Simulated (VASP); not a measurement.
A run of VASP 6.6.1 is set up as follows.

INCAR

```
SYSTEM = B
ALGO = Normal
DIPOL = 0.5 0.5 0.500
EDIFF = 1E-6
ENCUT = 420
GGA = PE
GGA_COMPAT = .False.
IDIPOL = 3
ISIF = 2
ISMEAR = -1
LASPH = .True.
LCHARG = .False.
LDIPOL = .True.
LREAL = .False.
LWAVE = .False.
NBANDS = 10
NELM = 120
NELMDL = -8
PREC = Accurate
SIGMA = 0.05
```

The input KPOINTS:

```
k-points
0
Gamma
  15 15 1
  0 0 0
```

Contents of POSCAR:

```
B
1.0
    2.9181960234      0.0000000000      0.0000000000
   -1.4590980117      2.5272318895      0.0000000000
    0.0000000000      0.0000000000     16.0000000000
B
2
Direct
    0.3333333333      0.6666666667      0.5000000000
    0.6666666667      0.3333333333      0.5000000000
```

Potentials or basis: VASP PAW PBE potentials, release 64 (B).

Command:

```bash
$ cat potpaw_PBE.64/B/POTCAR > POTCAR
$ mpirun -np 1 vasp_std > vasp.out
```

Problem. Estimate the band gap on the k mesh.

Solution. Zero (bands 3 and 4 overlap by 2.52 eV).

Run time: the PBE single point behind this (2 atoms in its input) took 28 s (wall time) on one MPI rank of Intel Xeon (Emerald Rapids). The host was shared with other jobs, which can slow a run.
